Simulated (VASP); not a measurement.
Runs of VASP 6.6.1 on Yb3InC. The structure is that of space group Pm-3m (No. 221), or close to it. The cells are those of the table. 

```csv
task,cell,cutoff (eV),gap on the mesh (eV),pressure (GPa)
single point,"a = 4.721 Å, 5 atoms",520,none,(a)
relaxation of cell and atoms,"relaxed to 10 GPa from a = 5.063 Å, 5 atoms",600,none,10.6
relaxation of cell and atoms,"relaxed to 20 GPa from a = 5.063 Å, 5 atoms",600,none,19.4
relaxation of cell and atoms,"relaxed to 5 GPa from a = 5.063 Å, 5 atoms",600,none,4.4
single point,"a = 4.966 Å, 5 atoms",520,none,-1.4
```

Alike in all rows: level revPBE; potentials or basis VASP PAW PBE potentials, release 64 (Yb, In_d, C); no spin polarisation; k mesh 3 × 3 × 3; smearing gaussian 0.01 eV.

Fill in the values left out.

(a) 9.4.

Caveats: all runs use coarse meshes; the PAW data sets were made with another functional, which shifts forces and pressure a little; spin-orbit coupling is left out, which moves the levels of the heavy elements; without U or exact exchange the f levels are misplaced, which can close gaps and shift moments and volumes; the cell is relaxed towards a set pressure, so the enthalpy falls and the energy may rise (some runs).

A k mesh can miss the band edges, and the runs leave out spin-orbit coupling on In, Yb.

A gap of «none» marks levels without a gap at the run's occupations.

Wall time of the runs with 5 atoms in the input: revPBE single point (2 runs), 2.5 to 3.4 min each; revPBE cell relaxation (3 runs), 12 to 26 min each. They ran on one MPI rank of Intel Xeon 6975P-C (Granite Rapids). Launch command: `mpirun -np 1 vasp_std > vasp.out`. This isn't a like-for-like benchmark. The hosts were shared with other jobs, which can slow a run.
